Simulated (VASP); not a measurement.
# SiC (P6_3mc) in VASP: further runs, part 2 of 2

VASP 6.6.1. The steps go on from the part before.

## (3) Single point, PBE

INCAR reads:

```
SYSTEM = SiC
PREC = Accurate
ENCUT = 600
EDIFF = 1E-6
ISMEAR = 0
SIGMA = 0.1
LREAL = .FALSE.
LASPH = .TRUE.
NELM = 120
ALGO = Normal
ISIF = 2
LWAVE = .FALSE.
LCHARG = .TRUE.
GGA = PE
LELF = .TRUE.
LVHAR = .TRUE.
NBANDS = 16
GGA_COMPAT = .FALSE.
```

KPOINTS reads:

```
Automatic mesh
0
G
  9 9 4
  0 0 0
```

POSCAR reads:

```
SiC
1.0
    3.0914346194      0.0000000000      0.0000000000
   -1.5457173097      2.6772609146      0.0000000000
    0.0000000000      0.0000000000      5.0751133635
Si C
2 2
Direct
    0.3333333333      0.6666666667      0.0046070996
    0.6666666667      0.3333333333      0.5046070996
    0.3333333333      0.6666666667      0.3803929004
    0.6666666667      0.3333333333      0.8803929004
```

Potentials or basis: VASP PAW PBE potentials, release 64 (Si, C).

On the command line:

```bash
> cat potpaw_PBE.64/Si/POTCAR potpaw_PBE.64/C/POTCAR > POTCAR
> mpirun -np 1 vasp_std > vasp.out
```

OUTCAR:

```text
SYSTEM = SiC
   PREC = Accurate
   ENCUT = 600
   EDIFF = 1E-6
   ISMEAR = 0
   LREAL = .FALSE.
   LASPH = .TRUE.
   NELM = 120
   ISIF = 2
   GGA = PE

 ion  position               nearest neighbor table
   1  0.333  0.667  0.005-   4 1.89   4 1.89   4 1.89   3 1.91   2 3.10   2 3.10   2 3.10   2 3.10
                             2 3.10   2 3.10
   2  0.667  0.333  0.505-   3 1.89   3 1.89   3 1.89   4 1.91   1 3.10   1 3.10   1 3.10   1 3.10
                             1 3.10   1 3.10
   3  0.333  0.667  0.380-   2 1.89   2 1.89   2 1.89   1 1.91
   4  0.667  0.333  0.880-   1 1.89   1 1.89   1 1.89   2 1.91

  LATTYP: Found a hexagonal cell.
 ALAT       =     3.0914346194
 C/A-ratio  =     1.6416693181

  Lattice vectors:

 A1 = (   3.0914346194,   0.0000000000,   0.0000000000)
 A2 = (  -1.5457173097,   2.6772609146,   0.0000000000)
 A3 = (   0.0000000000,   0.0000000000,   5.0751133635)

Analysis of symmetry for initial positions (statically):
=====================================================================
 Subroutine PRICEL returns:
 Original cell was already a primitive cell.

 Routine SETGRP: Setting up the symmetry group for a
 hexagonal supercell.

 Subroutine GETGRP returns: Found 12 space group operations
 (whereof  6 operations were pure point group operations)
 out of a pool of 24 trial point group operations.

The static configuration has the point symmetry C_3v.
 The point group associated with its full space group is C_6v.

Analysis of symmetry for dynamics (positions and initial velocities):
=====================================================================
 Subroutine PRICEL returns:
 Original cell was already a primitive cell.

 Routine SETGRP: Setting up the symmetry group for a
 hexagonal supercell.

 Subroutine GETGRP returns: Found 12 space group operations
 (whereof  6 operations were pure point group operations)
 out of a pool of 24 trial point group operations.

The dynamic configuration has the point symmetry C_3v.
 The point group associated with its full space group is C_6v.

 Subroutine INISYM returns: Found 12 space group operations
 (whereof  6 operations are pure point group operations),
 and found     1 'primitive' translations

----------------------------------------------------------------------------------------

                                     Primitive cell

  volume of cell :      42.0046

  direct lattice vectors                    reciprocal lattice vectors
     3.091434619  0.000000000  0.000000000     0.323474413  0.186758040  0.000000000
    -1.545717310  2.677260915  0.000000000     0.000000000  0.373516079  0.000000000
     0.000000000  0.000000000  5.075113363     0.000000000  0.000000000  0.197039934

  length of vectors
     3.091434619  3.091434619  5.075113363     0.373516079  0.373516079  0.197039934

  position of ions in fractional coordinates (direct lattice)
     0.333333333  0.666666667  0.004607100
     0.666666667  0.333333333  0.504607100
     0.333333333  0.666666667  0.380392900
     0.666666667  0.333333333  0.880392900

  ion indices of the primitive-cell ions
   primitive index   ion index
                 1           1
                 2           2
                 3           3
                 4           4

----------------------------------------------------------------------------------------

[... 23 lines left out ...]

 Following reciprocal coordinates:
            Coordinates               Weight
  0.000000  0.000000  0.000000      1.000000
  0.111111 -0.000000  0.000000      6.000000
  0.222222 -0.000000  0.000000      6.000000
  0.333333 -0.000000  0.000000      6.000000
  0.444444 -0.000000  0.000000      6.000000
  0.111111  0.111111  0.000000      6.000000
[... 16 lines left out ...]
  0.333333  0.222222  0.250000     24.000000
  0.333333  0.333333  0.250000      4.000000
 [... further k-points ...]
   k-points           NKPTS =     36   k-points in BZ     NKDIM =     36   number of bands    NBANDS=     16
   number of dos      NEDOS =    301   number of ions     NIONS =      4
   total plane-waves  NPLWV =  32928
   dimension x,y,z NGX =    28 NGY =   28 NGZ =   42
   dimension x,y,z NGXF=    56 NGYF=   56 NGZF=   84
   ions per type =               2   2
   NGX,Y,Z   is equivalent  to a cutoff of  15.06, 15.06, 13.76 a.u.
   NGXF,Y,Z  is equivalent  to a cutoff of  30.11, 30.11, 27.52 a.u.
 SYSTEM =  SiC
   PREC   = accura    normal or accurate (medium, high low for compatibility)
   ISTART =      0    job   : 0-new  1-cont  2-samecut
   ICHARG =      2    charge: 1-file 2-atom 10-const
   ISPIN  =      1    spin polarized calculation?
   LNONCOLLINEAR =      F non collinear calculations
   LSORBIT =      F    spin-orbit coupling
   LASPH  =      T    aspherical Exc in radial PAW
   ENCUT  =  600.0 eV  44.10 Ry    6.64 a.u.   6.17  6.17 10.14*2*pi/ulx,y,z
   NELM   =    120;   NELMIN=  2; NELMDL= -5     # of ELM steps
   EDIFF  = 0.1E-05   stopping-criterion for ELM
   LREAL  =      F    real-space projection
   EDIFFG = 0.1E-04   stopping-criterion for IOM
   NSW    =      0    number of steps for IOM
   IBRION =     -1    ionic relax: 0-MD 1-quasi-New 2-CG
   NFREE  =      0    steps in history (QN), initial steepest desc. (CG)
   ISIF   =      2    stress and relaxation
   ISYM   =      2    0-nonsym 1-usesym 2-fastsym
   POTIM  = 0.5000    time-step for ionic-motion
   TEBEG  =    0.0;   TEEND  =   0.0 temperature during run
   PSTRESS=    0.0 pullay stress
   NELECT =      16.0000    total number of electrons
   NUPDOWN=      -1.0000    fix difference up-down
   EMIN   =  10.00;   EMAX   =-10.00  energy-range for DOS
   EFERMI =   0.00;   METHOD = LEGACY
   ISMEAR =     0;   SIGMA  =   0.10  broadening in eV -4-tet -1-fermi 0-gaus
   EFERMI_NEDOS =   21; number of points for ismear=-14 and -15
   IALGO  =     38    algorithm
   IMIX   =      4    mixing-type and parameters
     AMIX     =   0.40;   BMIX     =  1.00
     AMIX_MAG =   1.60;   BMIX_MAG =  1.00
  volume/ion in A,a.u.               =      10.50        70.87
  Fermi-wavevector in a.u.,A,eV,Ry     =   1.186723  2.242581 19.161238  1.408311
  Thomas-Fermi vector in A             =   2.322890
   LORBIT       =      0    0 simple, 1 ext, 2 COOP (PROOUT), +10 PAW based schemes
   GGA     = PE    functional components
   LHFCALC =     F    Hartree Fock is set to
   AEXX    =    0.0000 exact exchange contribution
   IVDW    =     0    specifies the selected vdW correction
   LEPSILON=     F    determine dielectric tensor
   LRPA    =     F    only Hartree local field effects (RPA)
 non-spin polarized calculation
 Gauss-broadening in eV      SIGMA  =   0.10
  energy-cutoff  :      600.00
  volume of cell :       42.00
 maximum number of plane-waves:      1414
 NGX is ok and might be reduce to    28

 number of electron      16.0000000 magnetization

 Free energy of the ion-electron system (eV)
  ---------------------------------------------------
  ext. energy  EPLUGINS =         0.00000000
  ---------------------------------------------------
  free energy    TOTEN  =       -30.11316669 eV

  energy without entropy =      -30.11316669  energy(sigma->0) =      -30.11316669

 E-fermi :   8.4886     XC(G=0): -11.2833

 val. band max:        8.0861849248   @ k =   0.0000   0.0000   0.0000
 cond. band min:      10.3868614046   @ k =   0.3333   0.3333   0.0000
 fundamental gap:      2.3006764798
 Fermi energy:         8.4886039238

 k-point     1 :       0.0000    0.0000    0.0000
  band No.  band energies     occupation
      1      -7.3613      2.00000
      2      -3.8540      2.00000
      3      -0.5252      2.00000
      4       6.7783      2.00000
      5       6.7783      2.00000
      6       7.9724      2.00000
[... 433 lines left out ...]
      3       0.9854      2.00000
      4       0.9854      2.00000
      5       1.7232      2.00000
      6       3.6388      2.00000
[... 8 lines left out ...]
     15      20.0308      0.00000
     16      20.4620      0.00000

 [... further k-points ...]
[... 5 lines left out ...]
  --------------------------------------------------------------------------------------
  -------------------------------------------------------------------------------------
  Total       -0.0250406     -0.0250406     -0.0672458      0.0000000     -0.0000000     -0.0000000
  in kB       -0.9551210     -0.9551210     -2.5649522      0.0000000     -0.0000000     -0.0000000
  external PRESSURE =      -1.4917314 kB  Pullay stress =       0.0000000 kB

 VOLUME and BASIS-vectors are now :
 -----------------------------------------------------------------------------
  energy-cutoff  :      600.00
  volume of cell :       42.00
      direct lattice vectors                 reciprocal lattice vectors
     3.091434619  0.000000000  0.000000000     0.323474413  0.186758040  0.000000000
    -1.545717310  2.677260915  0.000000000     0.000000000  0.373516079  0.000000000
     0.000000000  0.000000000  5.075113363     0.000000000  0.000000000  0.197039934

 POSITION                                       TOTAL-FORCE (eV/Angst)
 -----------------------------------------------------------------------------------
     -0.00000      1.78484      0.02338        -0.000000     -0.000000     -0.003028
      1.54572      0.89242      2.56094         0.000000     -0.000000     -0.003028
     -0.00000      1.78484      1.93054        -0.000000     -0.000000      0.003028
      1.54572      0.89242      4.46809         0.000000      0.000000      0.003028
 -----------------------------------------------------------------------------------
    total drift:                               -0.000000      0.000000     -0.000157

  FREE ENERGIE OF THE ION-ELECTRON SYSTEM (eV)
  ---------------------------------------------------
  free  energy   TOTEN  =       -30.1131666945 eV

  energy  without entropy=      -30.1131666945  energy(sigma->0) =      -30.11316669
```

OSZICAR:

```text
N       E                     dE             d eps       ncg     rms          rms(c)
DAV:   1     0.309268280244E+02    0.30927E+02   -0.78423E+03  1152   0.101E+03
DAV:   2    -0.308745851776E+02   -0.61801E+02   -0.56505E+02  1624   0.168E+02
DAV:   3    -0.337301709547E+02   -0.28556E+01   -0.28435E+01  1528   0.333E+01
DAV:   4    -0.337519232611E+02   -0.21752E-01   -0.21749E-01  1416   0.355E+00
DAV:   5    -0.337521425062E+02   -0.21925E-03   -0.21924E-03  1520   0.337E-01    0.123E+01
DAV:   6    -0.301925403666E+02    0.35596E+01   -0.64314E+00  1456   0.155E+01    0.549E+00
DAV:   7    -0.301308906475E+02    0.61650E-01   -0.10709E+00  1608   0.604E+00    0.244E+00
DAV:   8    -0.301143611724E+02    0.16529E-01   -0.45174E-02  1272   0.138E+00    0.619E-01
DAV:   9    -0.301128168188E+02    0.15444E-02   -0.74451E-03  1480   0.585E-01    0.123E-01
DAV:  10    -0.301131366683E+02   -0.31985E-03   -0.10307E-03  1408   0.185E-01    0.576E-02
DAV:  11    -0.301131650011E+02   -0.28333E-04   -0.99007E-05  1296   0.705E-02    0.135E-02
DAV:  12    -0.301131661263E+02   -0.11252E-05   -0.68381E-06  1496   0.166E-02    0.406E-03
DAV:  13    -0.301131666945E+02   -0.56817E-06   -0.47460E-07   976   0.468E-03
   1 F= -.30113167E+02 E0= -.30113167E+02  d E =-.322786E-10
```

stdout:

```text
POSCAR found type information on POSCAR SiC
 POSCAR found :  2 types and       4 ions
 scaLAPACK will be used
 LDA part: xc-table for (Slater+PW92), standard interpolation
 POSCAR, INCAR and KPOINTS ok, starting setup
 FFT: planning ... GRIDC
 FFT: planning ... GRID_SOFT
 FFT: planning ... GRID
 WAVECAR not read
 entering main loop
```

Run time: 33 s. Hardware: 1 thread of Intel Xeon (Emerald Rapids), shared host; peak memory 0.18 GiB.

Results:

```
Free energy            : -30.1132 eV
Pressure               : -0.1 GPa
Largest force          : 0.003 eV/Å
Band gap on the k mesh : 2.30 eV (least direct gap 3.98 eV)
```

Forces on the atoms (eV/Å):
```
Si   0.000  0.000 -0.003
Si   0.000  0.000 -0.003
C    0.000  0.000  0.003
C    0.000  0.000  0.003
```

Levels at points of the mesh, in eV from the valence-band top:
| k point | band 5 | band 6 | band 7 | band 8 | band 9 | band 10 | band 11 | band 12 |
| --- | --- | --- | --- | --- | --- | --- | --- | --- |
| (0.00, 0.00, 0.00) | -1.31 | -0.11 | 0.00 | 0.00 | 4.68 | 6.04 | 6.58 | 6.58 |
| (0.00, 0.00, 0.50) | -0.71 | -0.71 | -0.71 | -0.71 | 5.77 | 5.77 | 7.27 | 7.27 |

A k mesh can miss the band edges. Expect the measured gap to be larger: semilocal functionals such as PBE lack the derivative discontinuity.
